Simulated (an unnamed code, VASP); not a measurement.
**Two plane-wave programs on TaN**

File INCAR:

```
SYSTEM = TaN
PREC = Accurate
ENCUT = 700
EDIFF = 1E-6
ISMEAR = 0
SIGMA = 0.15
LREAL = .False.
LASPH = .True.
NELM = 120
ALGO = Normal
ISIF = 2
LWAVE = .False.
LCHARG = .False.
GGA = PS
NBANDS = 16
GGA_COMPAT = .False.
```

Contents of KPOINTS:

```
regular mesh
0
Gamma
  18 18 18
  0 0 0
```

POSCAR

```
TaN
1.0
    0.0000000000      2.1790000000      2.1790000000
    2.1790000000      0.0000000000      2.1790000000
    2.1790000000      2.1790000000      0.0000000000
Ta N
1 1
Direct
    0.4885268472      0.4885268472      0.5114731528
    0.0000000000      0.0000000000      0.0000000000
```

Input for the unnamed code:

```yaml
crystal:
  lattice:
    - [0.0, 2.179, 2.179]
    - [2.179, 0.0, 2.179]
    - [2.179, 2.179, 0.0]
  atoms:
    - { symbol: Ta, position: [0.4885268472, 0.4885268472, 0.5114731528] }
    - { symbol: "N", position: [0.0, 0.0, 0.0] }
basis:
  ecutwfc: 420
kpoints:
  mp_grid: { grid: [18, 18, 18] }
hamiltonian:
  xc: pbesol
scf:
  occupations: { method: gaussian, width: 0.15 }
output:
  forces: true
  stress: true
  eigenvalues: true
  write_density: true
  write_potential: true
  elf: true
  volumetric_format: npy
```

Change from the starting cell: all Ta atoms moved -0.050 Å, as atom 1 along Cartesian [0 0 1].

Alike in both runs: task single point; functional PBEsol; k mesh 18 × 18 × 18; occupations gaussian, width 0.15 eV; no spin polarisation.

|  | VASP | unnamed code |
| --- | --- | --- |
| version | VASP 6.6.1 | unnamed code |
| potentials or method | VASP PAW PBE potentials, release 64 (Ta_sv_GW, N) | scalar-relativistic, plane waves, PAW |
| plane-wave cutoff (eV) | 700 | 420 |
| valence electrons in the cell | 18 | 18 |

The unnamed code gave:

* gap on the k mesh at the Fermi level (eV): none
* pressure (GPa): 4.9
* traceless stress, the component that is largest in VASP (GPa): 0.91
* rms of the force components (eV/Å): 0.256

Problem. Estimate VASP's values.

Solution. gap on the k mesh at the Fermi level (eV): none; pressure (GPa): 4.9; traceless stress, the component that is largest in VASP (GPa): 0.91; rms of the force components (eV/Å): 0.258.

VASP's potentials were made for PBE, not for PBEsol. Atom by atom the forces differ by 0.002 eV/Å (rms over components). A gap of «none» marks a metal or a gap that the smearing closes.

Neither program's run includes spin-orbit coupling.

Time and hardware:

|  | unnamed code | VASP |
| --- | --- | --- |
| wall time | 32 s | not given |
| run on | 1 thread | 1 core |
| processor | Intel Xeon at 2.7 GHz | Intel Xeon Platinum 8259CL (Skylake/Cascade Lake) |
| launch command | `dft run input.yaml --threads 1 --pin off --max-ram 2560MiB --backend cpu --events-out ev --progress --plain --runs-dir out` | `mpirun -np 1 vasp_std > vasp.out` |

Each time is that of a single run on a shared host, so it is rough. A run may also have computed things that aren't shown. The unnamed code was a development build.
